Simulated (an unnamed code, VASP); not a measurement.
# One calculation of AlN, two programs

```
Al N
1.0
     3.08862    0.00000    0.00000
    -1.54431    2.67482    0.00000
     0.00000    0.00000    4.74580
Al N
2 2
Direct
  0.33333 0.66667 0.00152
  0.66667 0.33333 0.50152
  0.33333 0.66667 0.38348
  0.66667 0.33333 0.88348
```

Alike in both runs: task relaxation of the atoms; functional LDA; k mesh 9 × 9 × 6; occupations gaussian, width 0.05 eV; no spin polarisation.

|  | VASP | unnamed code |
| --- | --- | --- |
| version | VASP 6.6.1 | unnamed code |
| potentials or method | VASP PAW LDA potentials, release 64 (Al, N), cutoff 520 eV | scalar-relativistic, plane waves, PAW |
| valence electrons in the cell | 16 | 16 |

```csv
,VASP,unnamed code,unnamed code less VASP
"gap on the k mesh at the Fermi level, each at its own relaxed structure (eV)",4.51,4.51,-0.007
```

LDA's correlation is that of Perdew and Zunger in VASP and of Perdew and Wang (1992) in the unnamed code. The unnamed code's warnings: stress scf threshold loose.

Run times:

- unnamed code: 12 s of wall time on 1 thread of an Intel Xeon Platinum 8259CL (Skylake/Cascade Lake), started by `dft run input.yaml --threads 1 --pin off --max-ram 2048MiB --backend cpu --events-out ev --progress --plain --runs-dir out`.

Each time is that of a single run on a shared host, so it is rough. The unnamed code's time covers its whole relaxation, of 5 steps. The unnamed code was a development build.
